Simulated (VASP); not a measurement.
Set up this calculation in VASP 6.6.1, as the native input.

- Task: single point
- Functional: PBEsol
- Dispersion: D4
- Potentials or basis: VASP PAW PBE potentials, release 64 (O, Hf_pv, C)
- Cutoff: 520 eV
- k mesh: 12 × 12 × 1
- Occupations: gaussian, width 0.03 eV
- Spin: no spin polarisation
- Dipole correction: yes
- Further INCAR settings: ALGO = Normal; EDIFF = 1e-06; NBANDS = 26; NELMDL = -8

The structure of Hf2CO2 lies in POSCAR:

```
Hf2CO2
1.0
    3.2366366709      0.0000000000      0.0000000000
   -1.6183183355      2.8030095798      0.0000000000
    0.0000000000      0.0000000000     32.9599999985
O Hf C
2 2 1
Direct
    0.6666666667      0.3333333333      0.2122093001
    0.3333333333      0.6666666667      0.3515042921
    0.3333333333      0.6666666667      0.2403902098
    0.6666666667      0.3333333333      0.3233233825
    0.0000000000      0.0000000000      0.2818567961
```

The input as run:

INCAR

```
PREC     = Accurate       # precision mode
ENCUT    = 520            # plane-wave cutoff, eV
EDIFF    = 1E-6           # SCF threshold, eV
ISMEAR   = 0              # smearing method
SIGMA    = 0.03           # smearing width, eV
LREAL    = False          # projectors in reciprocal space
LASPH    = True           # aspherical terms in the spheres
NELM     = 120            # most SCF steps
ALGO     = Normal         # electronic algorithm
ISIF     = 2              # what is computed and relaxed
LWAVE    = False          # write WAVECAR
LCHARG   = True           # write CHGCAR
LDIPOL   = True         
IDIPOL   = 3            
DIPOL    = 0.5 0.5 0.282
GGA      = PS             # functional
IVDW     = 13             # dispersion correction
LELF     = True           # ELF
LVHAR    = True         
LVACPOTAV= True         
NBANDS   = 26             # bands
GGA_COMPAT= False        
NELMDL   = -8
```

KPOINTS

```
Automatic mesh
0
Gamma
  12 12 1
```

Potentials or basis: VASP PAW PBE potentials, release 64 (O, Hf_pv, C).

Run with:

```sh
$ cat potpaw_PBE.64/O/POTCAR potpaw_PBE.64/Hf_pv/POTCAR potpaw_PBE.64/C/POTCAR > POTCAR
$ mpirun -np 1 vasp_std > vasp.out
```

It gave:

| Item | Value |
| --- | --- |
| Largest force | 0.177 eV/Å |
| Band gap on the k mesh | 0.95 eV (least direct gap 2.09 eV) |
| Dispersion energy per atom | -0.080 eV |

Caveat: the PAW data sets were made with another functional, which shifts forces and pressure a little; spin-orbit coupling is left out, which moves the levels of the heavy elements.

Run time: 5.7 min on 1 thread of Intel(R) Xeon(R) Platinum 8259CL CPU @ 2.50GHz (Skylake/Cascade Lake), on a shared host, peak memory 0.45 GiB.
